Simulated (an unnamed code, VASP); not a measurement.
Two plane-wave programs on Sb

```
CELL_PARAMETERS angstrom
2.14560 1.23876 3.65874
-2.14560 1.23876 3.65874
0.00000 -2.47753 3.65874
ATOMIC_POSITIONS crystal
Sb 0.23594 0.23594 0.23594
Sb 0.76406 0.76406 0.76406
```

Alike in both runs: task single point; functional LDA; k mesh 9 × 9 × 9; no spin polarisation.

```csv
,VASP,unnamed code
version,VASP 6.6.1,unnamed code
potentials or method,"VASP PAW LDA potentials, release 64 (Sb), cutoff 520 eV","plane waves (420 eV) with PAW, scalar-relativistic"
occupations,"methfessel-paxton of order 1, width 1 eV","cold, width 1 eV"
valence electrons in the cell,10,30
```

VASP gave:

```
pressure (GPa)                                                : 0.0
traceless stress, the component that is largest in VASP (GPa) : 0.09
```

**Question.** Which values does the unnamed code return?

**Answer.** Pressure (GPa): -0.5; traceless stress, the component that is largest in VASP (GPa): 0.47.

LDA's correlation is that of Perdew and Zunger in VASP and of Perdew and Wang (1992) in the unnamed code. VASP's potentials hold 10 valence electrons a cell and the unnamed code's 30, so a difference there can come from the potentials and not from the codes.

Spin-orbit coupling is off throughout.

Run times:

- unnamed code: 4 s of wall time on 2 threads of an Intel Xeon Platinum 8259CL (Skylake/Cascade Lake), started by `dft run input.yaml --threads 2 --pin off --max-ram 5120MiB --backend cpu --events-out ev --progress --plain --runs-dir out`.

Each time is that of a single run on a host shared with other jobs, which can slow it. A time includes anything else that the run computed. The unnamed code was a development build.
